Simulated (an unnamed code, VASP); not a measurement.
GaP in VASP and in the unnamed code

```xyz
4
Lattice="1.7508 -6.0420 0.0000 1.7508 6.0420 0.0000 0.0000 0.0000 3.4918" Properties=species:S:1:pos:R:3 pbc="T T T"
Ga    1.7508   -4.0488    0.8729
Ga    1.7508    4.0488    2.6188
P     1.7508   -1.5433    0.8729
P     1.7508    1.5433    2.6188
```

Alike in both runs: functional r2SCAN; k mesh 6 × 6 × 6; occupations gaussian, width 0.1 eV; no spin polarisation.

The unnamed code relaxed the structure, and its values are those at the end. VASP's run is a single point on that final structure, the one shown.

```csv
,VASP,unnamed code
version,VASP 6.6.1,unnamed code
potentials or method,"VASP PAW PBE potentials, release 64 (Ga_d, P)","scalar-relativistic, plane waves, PAW"
plane-wave cutoff (eV),520,500
valence electrons in the cell,36,36
```

```tsv
	VASP	unnamed code	unnamed code less VASP
gap on the k mesh at the Fermi level (eV)	none	none	-
pressure (GPa)	-0.1	0.0	+0.09
rms of the force components (eV/Å)	0.006	0.009	+0.0022
```

VASP's potentials were made for PBE, not for r2SCAN. A gap of «none» marks a metal or a gap that the smearing closes.

How long it took:

|  | VASP | unnamed code |
| --- | --- | --- |
| wall time | not given | 64 s |
| run on | 1 core | 1 thread |
| processor | AMD EPYC 7R43 (Zen 3) | Arm Neoverse V2 |
| launch command | `mpirun -np 1 vasp_std > vasp.out` | `dft run input.yaml --threads 1 --pin off --max-ram 3072MiB --backend cpu --events-out ev --progress --plain --runs-dir out` |

Each run was timed once on a shared host, so it is rough. The unnamed code's time covers its whole relaxation, of 4 steps. The unnamed code was a development build.
